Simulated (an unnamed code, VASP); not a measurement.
**Two plane-wave programs on BN**

Contents of INCAR:

```
ALGO = Normal
EDIFF = 1E-6
ENCUT = 520
GGA = CA
ISIF = 2
ISMEAR = 0
LASPH = T
LCHARG = F
LREAL = F
LWAVE = F
NBANDS = 16
NELM = 80
PREC = Accurate
SIGMA = 0.05
```

Contents of KPOINTS:

```
k-points
0
Gamma
  12 12 4
```

The input POSCAR:

```
BN
1.0
    2.4665103686      0.0000000000      0.0000000000
   -1.2332551843      2.1360606379      0.0000000000
    0.0000000000      0.0000000000      6.1351978909
B N
2 2
Direct
    0.3333333333      0.6666666667      0.2500000000
    0.6666666667      0.3333333333      0.7500000000
    0.3333333333      0.6666666667      0.7500000000
    0.6666666667      0.3333333333      0.2500000000
```

Input for the unnamed code:

```yaml
crystal:
  lattice:
    - [2.4665103686, 0.0, 0.0]
    - [-1.2332551843, 2.1360606379, 0.0]
    - [0.0, 0.0, 6.1351978909]
  atoms:
    - { symbol: B, position: [0.3333333333, 0.6666666667, 0.25] }
    - { symbol: B, position: [0.6666666667, 0.3333333333, 0.75] }
    - { symbol: "N", position: [0.3333333333, 0.6666666667, 0.75] }
    - { symbol: "N", position: [0.6666666667, 0.3333333333, 0.25] }
basis:
  ecutwfc: 520.0
kpoints:
  mp_grid: { grid: [12, 12, 4] }
hamiltonian:
  xc: lda
  pseudopotentials: { kind: paw, paw: { folder: soft_1 } }
scf:
  occupations: { method: gaussian, width: 0.05 }
output:
  forces: true
  stress: true
  eigenvalues: true
```

Alike in both runs: task single point; functional LDA; k mesh 12 × 12 × 4; occupations gaussian, width 0.05 eV; no spin polarisation.

|  | VASP | unnamed code |
| --- | --- | --- |
| version | VASP 6.6.1 | unnamed code |
| potentials or method | VASP PAW LDA potentials, release 64 (B, N), cutoff 520 eV | scalar-relativistic, plane waves, PAW |
| valence electrons in the cell | 16 | 16 |

VASP gave:

* gap on the k mesh at the Fermi level (eV): 3.97
* least direct gap on the mesh (eV): 4.33
* pressure (GPa): 9.0
* traceless stress, the component that is largest in VASP (GPa): -6.77

What did the unnamed code give for the same quantities?

gap on the k mesh at the Fermi level (eV): 3.99; least direct gap on the mesh (eV): 4.35; pressure (GPa): 8.3; traceless stress, the component that is largest in VASP (GPa): -5.90.

LDA's correlation is that of Perdew and Zunger in VASP and of Perdew and Wang (1992) in the unnamed code.

How long it took:

|  | unnamed code | VASP |
| --- | --- | --- |
| wall time | 1.2 s | not given |
| run on | 1 thread | 1 core |
| processor | Intel Xeon 6975P-C (Granite Rapids) | AMD EPYC 9R45 (Zen 5) |
| launch command | `dft run input.yaml --threads 1 --pin off --max-ram 2048MiB --backend cpu --events-out ev --progress --plain --runs-dir out` | `mpirun -np 1 vasp_std > vasp.out` |

Each run was timed once on a shared host, so it is rough. A time includes anything else that the run computed. The unnamed code was a development build.
